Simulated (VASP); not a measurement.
# Si4NiPt3 (P4mm) in VASP: further runs

Runs on Si4NiPt3. Level: PBE. Tasks: single point.

All numbers are computed with VASP 6.6.1; they aren't measurements. Logs are shortened: lines on timing, memory, paths and dates and some standing lists are left out, and cuts for length are marked.

### 1 The cell of the first run

The structure is tetragonal, space group P4mm (No. 99). The conventional cell has a = 4.785 Å, b = 4.785 Å, c = 4.943 Å, α = 90.00°, β = 90.00°, γ = 90.00°. Within 3.1 Å of Si (site symmetry 4mm) lie 2 Ni at 2.34 to 2.60 Å and 4 Pt at 2.56 Å and 4 Si at 2.85 Å. Si (site symmetry 4mm) has 6 Pt at 2.42 to 2.52 Å and 4 Si at 2.91 Å within 3.2 Å. Si (site symmetry 2mm) has 4 Pt at 2.45 to 2.51 Å and 2 Ni at 2.52 Å and 4 Si at 2.85 to 2.91 Å within 3.2 Å. Ni (site symmetry 4mm) has 6 Si at 2.34 to 2.60 Å and 4 Pt at 2.93 Å within 3.1 Å. Pt (site symmetry 4mm) has 6 Si at 2.42 to 2.52 Å and 4 Pt at 2.95 Å within 3.2 Å. Pt (site symmetry 2mm) has 6 Si at 2.45 to 2.56 Å and 2 Ni at 2.93 Å and 2 Pt at 2.95 Å within 3.2 Å.

### 2 Single point, PBE

Contents of INCAR:

```
  ALGO = Normal
  EDIFF = 1E-6
  ENCUT = 520
  GGA = PE
  ISIF = 2
  ISMEAR = 0
  LASPH = True
  LCHARG = True
  LELF = True
  LREAL = False
  LVHAR = True
  LWAVE = False
  NBANDS = 38
  NELM = 80
  PREC = Accurate
  SIGMA = 0.1
```

Contents of KPOINTS:

```
k-points
0
Gamma
  4 4 4
```

Contents of POSCAR:

```
Si4NiPt3
1.0
    4.7846957000      0.0000000000      0.0000000000
    0.0000000000      4.7846957000      0.0000000000
    0.0000000000      0.0000000000      4.9429167000
Si Ni Pt
4 1 3
Direct
    0.0000000000      0.0000000000      0.1465230000
    0.5000000000      0.5000000000      0.1703830000
    0.5000000000      0.0000000000      0.8348610000
    0.0000000000      0.5000000000      0.8348610000
    0.0000000000      0.0000000000      0.6733890000
    0.5000000000      0.5000000000      0.6805060000
    0.5000000000      0.0000000000      0.3297390000
    0.0000000000      0.5000000000      0.3297390000
```

Potentials or basis: VASP PAW PBE potentials, release 64 (Si, Ni, Pt).

Started as:

```
$ cat potpaw_PBE.64/Si/POTCAR potpaw_PBE.64/Ni/POTCAR potpaw_PBE.64/Pt/POTCAR > POTCAR
$ mpirun -np 1 vasp_std > vasp.out
```

OUTCAR:

```text
EDIFF = 1E-6
   ENCUT = 520
   GGA = PE
   ISIF = 2
   ISMEAR = 0
   LASPH = True
   LREAL = False
   NELM = 80
   PREC = Accurate

 ion  position               nearest neighbor table
   1  0.000  0.000  0.147-   5 2.34   7 2.56   8 2.56   8 2.56   7 2.56   5 2.60   4 2.85   4 2.85
                             3 2.85   3 2.85
   2  0.500  0.500  0.170-   6 2.42   7 2.52   8 2.52   7 2.52   8 2.52   6 2.52   3 2.91   4 2.91
                             4 2.91   3 2.91
   3  0.500  0.000  0.835-   7 2.45   7 2.50   6 2.51   6 2.51   5 2.52   5 2.52   1 2.85   1 2.85
                             2 2.91   2 2.91
   4  0.000  0.500  0.835-   8 2.45   8 2.50   6 2.51   6 2.51   5 2.52   5 2.52   1 2.85   1 2.85
                             2 2.91   2 2.91
   5  0.000  0.000  0.673-   1 2.34   3 2.52   4 2.52   4 2.52   3 2.52   1 2.60   8 2.93   8 2.93
                             7 2.93   7 2.93
   6  0.500  0.500  0.681-   2 2.42   3 2.51   4 2.51   3 2.51   4 2.51   2 2.52   8 2.95   7 2.95
                             7 2.95   8 2.95
   7  0.500  0.000  0.330-   3 2.45   3 2.50   2 2.52   2 2.52   1 2.56   1 2.56   5 2.93   5 2.93
                             6 2.95   6 2.95   8 3.38   8 3.38   8 3.38   8 3.38
   8  0.000  0.500  0.330-   4 2.45   4 2.50   2 2.52   2 2.52   1 2.56   1 2.56   5 2.93   5 2.93
                             6 2.95   6 2.95   7 3.38   7 3.38   7 3.38   7 3.38

  LATTYP: Found a simple tetragonal cell.
 ALAT       =     4.7846957000
 C/A-ratio  =     1.0330681427

  Lattice vectors:

 A1 = (   4.7846957000,   0.0000000000,   0.0000000000)
 A2 = (   0.0000000000,   4.7846957000,   0.0000000000)
 A3 = (   0.0000000000,   0.0000000000,   4.9429167000)

Analysis of symmetry for initial positions (statically):
=====================================================================
 Subroutine PRICEL returns:
 Original cell was already a primitive cell.

 Routine SETGRP: Setting up the symmetry group for a
 simple tetragonal supercell.

 Subroutine GETGRP returns: Found  8 space group operations
 (whereof  8 operations were pure point group operations)
 out of a pool of 16 trial point group operations.

The static configuration has the point symmetry C_4v.

Analysis of symmetry for dynamics (positions and initial velocities):
=====================================================================
 Subroutine PRICEL returns:
 Original cell was already a primitive cell.

 Routine SETGRP: Setting up the symmetry group for a
 simple tetragonal supercell.

 Subroutine GETGRP returns: Found  8 space group operations
 (whereof  8 operations were pure point group operations)
 out of a pool of 16 trial point group operations.

The dynamic configuration has the point symmetry C_4v.

 Subroutine INISYM returns: Found  8 space group operations
 (whereof  8 operations are pure point group operations),
 and found     1 'primitive' translations

----------------------------------------------------------------------------------------

                                     Primitive cell

  volume of cell :     113.1597

  direct lattice vectors                    reciprocal lattice vectors
     4.784695700  0.000000000  0.000000000     0.208999707  0.000000000  0.000000000
     0.000000000  4.784695700  0.000000000     0.000000000  0.208999707  0.000000000
     0.000000000  0.000000000  4.942916700     0.000000000  0.000000000  0.202309701

  length of vectors
     4.784695700  4.784695700  4.942916700     0.208999707  0.208999707  0.202309701

  position of ions in fractional coordinates (direct lattice)
     0.000000000  0.000000000  0.146523000
     0.500000000  0.500000000  0.170383000
     0.500000000  0.000000000  0.834861000
     0.000000000  0.500000000  0.834861000
     0.000000000  0.000000000  0.673389000
     0.500000000  0.500000000  0.680506000
     0.500000000  0.000000000  0.329739000
     0.000000000  0.500000000  0.329739000

  ion indices of the primitive-cell ions
   primitive index   ion index
                 1           1
                 2           2
                 3           3
                 4           4
                 5           5
                 6           6
                 7           7
                 8           8

----------------------------------------------------------------------------------------

 KPOINTS: k-points

Automatic generation of k-mesh.
 Grid dimensions read from file:
 generate k-points for:    4    4    4

 Generating k-lattice:

  Cartesian coordinates                     Fractional coordinates (reciprocal lattice)
     0.052249927  0.000000000  0.000000000     0.250000000  0.000000000  0.000000000
     0.000000000  0.052249927  0.000000000     0.000000000  0.250000000  0.000000000
     0.000000000  0.000000000  0.050577425     0.000000000  0.000000000  0.250000000

  Length of vectors
     0.052249927  0.052249927  0.050577425

  Shift w.r.t. Gamma in fractional coordinates (k-lattice)
     0.000000000  0.000000000  0.000000000

 Subroutine IBZKPT returns following result:
 ===========================================

 Found     18 irreducible k-points:

 Following reciprocal coordinates:
            Coordinates               Weight
  0.000000  0.000000  0.000000      1.000000
  0.250000  0.000000  0.000000      4.000000
  0.500000  0.000000  0.000000      2.000000
  0.250000  0.250000  0.000000      4.000000
  0.500000  0.250000  0.000000      4.000000
  0.500000  0.500000  0.000000      1.000000
[... 10 lines left out ...]
  0.500000  0.250000  0.500000      4.000000
  0.500000  0.500000  0.500000      1.000000
   k-points           NKPTS =     18   k-points in BZ     NKDIM =     18   number of bands    NBANDS=     38
   number of dos      NEDOS =    301   number of ions     NIONS =      8
   total plane-waves  NPLWV =  51840
   dimension x,y,z NGX =    36 NGY =   36 NGZ =   40
   dimension x,y,z NGXF=    72 NGYF=   72 NGZF=   80
   ions per type =               4   1   3
   NGX,Y,Z   is equivalent  to a cutoff of  12.51, 12.51, 13.45 a.u.
   NGXF,Y,Z  is equivalent  to a cutoff of  25.02, 25.02, 26.91 a.u.
 SYSTEM =  unknown system
   PREC   = accura    normal or accurate (medium, high low for compatibility)
   ISTART =      0    job   : 0-new  1-cont  2-samecut
   ICHARG =      2    charge: 1-file 2-atom 10-const
   ISPIN  =      1    spin polarized calculation?
   LNONCOLLINEAR =      F non collinear calculations
   LSORBIT =      F    spin-orbit coupling
   LASPH  =      T    aspherical Exc in radial PAW
   ENCUT  =  520.0 eV  38.22 Ry    6.18 a.u.   8.90  8.90  9.19*2*pi/ulx,y,z
   NELM   =     80;   NELMIN=  2; NELMDL= -5     # of ELM steps
   EDIFF  = 0.1E-05   stopping-criterion for ELM
   LREAL  =      F    real-space projection
[... 7 lines left out ...]
   TEBEG  =    0.0;   TEEND  =   0.0 temperature during run
   PSTRESS=    0.0 pullay stress
   NELECT =      56.0000    total number of electrons
   NUPDOWN=      -1.0000    fix difference up-down
   EMIN   =  10.00;   EMAX   =-10.00  energy-range for DOS
   EFERMI =   0.00;   METHOD = LEGACY
   ISMEAR =     0;   SIGMA  =   0.10  broadening in eV -4-tet -1-fermi 0-gaus
   EFERMI_NEDOS =   21; number of points for ismear=-14 and -15
   IALGO  =     38    algorithm
   IMIX   =      4    mixing-type and parameters
     AMIX     =   0.40;   BMIX     =  1.00
     AMIX_MAG =   1.60;   BMIX_MAG =  1.00
  volume/ion in A,a.u.               =      14.14        95.45
  Fermi-wavevector in a.u.,A,eV,Ry     =   1.294912  2.447029 22.814203  1.676797
  Thomas-Fermi vector in A             =   2.426465
   LORBIT       =      0    0 simple, 1 ext, 2 COOP (PROOUT), +10 PAW based schemes
   GGA     = PE    functional components
   LHFCALC =     F    Hartree Fock is set to
   AEXX    =    0.0000 exact exchange contribution
   IVDW    =     0    specifies the selected vdW correction
   LEPSILON=     F    determine dielectric tensor
   LRPA    =     F    only Hartree local field effects (RPA)
 non-spin polarized calculation
 Gauss-broadening in eV      SIGMA  =   0.10
  energy-cutoff  :      520.00
  volume of cell :      113.16
 maximum number of plane-waves:      3088
 NGX is ok and might be reduce to    36

 number of electron      55.9999987 magnetization

 Free energy of the ion-electron system (eV)
  ---------------------------------------------------
  ext. energy  EPLUGINS =         0.00000000
  ---------------------------------------------------
  free energy    TOTEN  =       -49.76561171 eV

  energy without entropy =      -49.76050899  energy(sigma->0) =      -49.76306035

 E-fermi :  11.3028     XC(G=0): -12.2700

 val. band max:       11.2757273714   @ k =   0.0000   0.0000   0.2500
 cond. band min:      11.3965088986   @ k =   0.5000   0.0000   0.5000
 fundamental gap:      0.1207815272
 Fermi energy:        11.3028117551

 k-point     1 :       0.0000    0.0000    0.0000
  band No.  band energies     occupation
      1      -2.2295      2.00000
      2       1.3267      2.00000
      3       1.6318      2.00000
      4       2.1595      2.00000
      5       4.3357      2.00000
      6       4.3357      2.00000
[... 30 lines left out ...]
     37      15.5950      0.00000
     38      15.5950      0.00000

 k-point     2 :       0.2500    0.0000    0.0000
  band No.  band energies     occupation
      1      -1.8149      2.00000
      2       0.8210      2.00000
      3       1.6886      2.00000
      4       2.3960      2.00000
      5       4.5178      2.00000
      6       4.6503      2.00000
[... 30 lines left out ...]
     37      15.3131      0.00000
     38      16.1768      0.00000
[... 613 lines left out ...]
     37      16.4206      0.00000
     38      17.2340      0.00000

 k-point    18 :       0.5000    0.5000    0.5000
  band No.  band energies     occupation
      1       1.4163      2.00000
      2       1.5566      2.00000
      3       1.6415      2.00000
      4       1.6415      2.00000
      5       3.3369      2.00000
      6       3.3369      2.00000
[... 30 lines left out ...]
     37      15.9706      0.00000
     38      17.4831      0.00000

------------------------ aborting loop because EDIFF is reached ----------------------------------------

  FORCE on cell =-STRESS in cart. coord.  units (eV):
  Direction    XX          YY          ZZ          XY          YZ          ZX
  --------------------------------------------------------------------------------------
  -------------------------------------------------------------------------------------
  Total       -0.0782144     -0.0782144     -0.1217199      0.0000000     -0.0000000      0.0000000
  in kB       -1.1074022     -1.1074022     -1.7233770      0.0000000     -0.0000000      0.0000000
  external PRESSURE =      -1.3127272 kB  Pullay stress =       0.0000000 kB

 VOLUME and BASIS-vectors are now :
 -----------------------------------------------------------------------------
  energy-cutoff  :      520.00
  volume of cell :      113.16
      direct lattice vectors                 reciprocal lattice vectors
     4.784695700  0.000000000  0.000000000     0.208999707  0.000000000  0.000000000
     0.000000000  4.784695700  0.000000000     0.000000000  0.208999707  0.000000000
     0.000000000  0.000000000  4.942916700     0.000000000  0.000000000  0.202309701

 POSITION                                       TOTAL-FORCE (eV/Angst)
 -----------------------------------------------------------------------------------
      0.00000      0.00000      0.72425         0.000000     -0.000000     -0.107321
      2.39235      2.39235      0.84219         0.000000     -0.000000     -0.066593
      2.39235      0.00000      4.12665         0.000000     -0.000000      0.072276
      0.00000      2.39235      4.12665        -0.000000     -0.000000      0.072276
      0.00000      0.00000      3.32851         0.000000     -0.000000      0.031075
      2.39235      2.39235      3.36368         0.000000      0.000000     -0.010281
      2.39235      0.00000      1.62987         0.000000     -0.000000      0.004284
      0.00000      2.39235      1.62987         0.000000      0.000000      0.004284
 -----------------------------------------------------------------------------------
    total drift:                                0.000000     -0.000000     -0.001128

  FREE ENERGIE OF THE ION-ELECTRON SYSTEM (eV)
  ---------------------------------------------------
  free  energy   TOTEN  =       -49.7656117148 eV

  energy  without entropy=      -49.7605089862  energy(sigma->0) =      -49.76306035
```

Run time: 44 s. Hardware: 1 thread of Intel Xeon 6975P-C (Granite Rapids), shared host; peak memory 0.25 GiB.

What came out:

| Property | Result |
| --- | --- |
| Free energy | -49.7656 eV |
| Pressure | -0.1 GPa |
| Largest force | 0.107 eV/Å |
| Band gap on the k mesh | zero (bands 28 and 29 overlap by 1.26 eV) |

Forces in eV/Å, atoms in the order of the input:
```
Si   0.000  0.000 -0.107
Si   0.000  0.000 -0.067
Si   0.000  0.000  0.072
Si   0.000  0.000  0.072
Ni   0.000  0.000  0.031
Pt   0.000  0.000 -0.010
Pt   0.000  0.000  0.004
Pt   0.000  0.000  0.004
```

Caveat: spin-orbit coupling is left out, which moves the levels of the heavy elements. Spin polarisation is off, so any magnetic state and its effect on volume and gap are missing.

### 3 Single point, PBE

Contents of INCAR:

```
PREC     = Accurate       # precision mode
ENCUT    = 520            # plane-wave cutoff, eV
EDIFF    = 1E-6           # SCF threshold, eV
ISMEAR   = 0              # smearing method
SIGMA    = 0.2            # smearing width, eV
LREAL    = F              # projectors in reciprocal space
LASPH    = T              # aspherical terms in the spheres
NELM     = 100            # most SCF steps
ALGO     = Normal         # electronic algorithm
ISIF     = 2              # what is computed and relaxed
LWAVE    = F              # write WAVECAR
LCHARG   = F              # write CHGCAR
GGA      = PE             # functional
NBANDS   = 38             # bands
```

Contents of KPOINTS:

```
regular mesh
0
Gamma
  4 4 4
```

POSCAR is that of step 2.

Potentials or basis: VASP PAW PBE potentials, release 64 (Si, Ni, Pt).

Started as:

```
$ cat potpaw_PBE.64/Si/POTCAR potpaw_PBE.64/Ni/POTCAR potpaw_PBE.64/Pt/POTCAR > POTCAR
$ mpirun -np 1 vasp_std > vasp.out
```

Run time: 44 s. Hardware: 1 thread of Intel Xeon 6975P-C (Granite Rapids), shared host; peak memory 0.25 GiB.

It converged, with:

```
Free energy            : -49.7737 eV
Pressure               : -0.1 GPa
Largest force          : 0.104 eV/Å
Band gap on the k mesh : zero (bands 28 and 29 overlap by 1.27 eV)
```

Forces on the atoms (eV/Å):
```
Si   0.000  0.000 -0.104
Si   0.000  0.000 -0.063
Si   0.000  0.000  0.072
Si   0.000  0.000  0.072
Ni   0.000  0.000  0.035
Pt   0.000  0.000 -0.001
Pt   0.000  0.000 -0.005
Pt   0.000  0.000 -0.005
```

Stress tensor (GPa, compression positive):
```
-0.16  0.00  0.00
 0.00 -0.16  0.00
 0.00  0.00  0.04
```

Levels at points of the mesh, in eV from the Fermi level:
```
           k point  band 24  band 25  band 26  band 27  band 28  band 29  band 30  band 31  band 32  band 33
(0.00, 0.00, 0.00)    -2.56    -2.31    -1.95    -1.95    -0.88    -0.88     1.04     1.66     1.76     1.76
(0.50, 0.00, 0.00)    -2.43    -1.74    -1.57    -1.52    -1.52    -0.41    -0.16     2.03     2.21     2.58
(0.50, 0.50, 0.00)    -2.86    -2.53    -2.53    -2.27    -1.89     1.13     1.13     1.60     1.90     2.96
(0.00, 0.00, 0.50)    -2.28    -2.06    -1.96     0.13     0.13     0.23     0.97     1.15     1.82     1.82
(0.50, 0.00, 0.50)    -2.26    -1.76    -1.64     0.13     0.39     0.45     0.52     0.58     1.14     3.29
(0.50, 0.50, 0.50)    -2.36    -2.12    -2.10    -2.10    -1.83     3.65     3.65     3.70     4.09     4.27
```

Caveat: spin-orbit coupling is left out, which moves the levels of the heavy elements.

The gap in the log of VASP goes by the Fermi energy; the results here count the filled bands.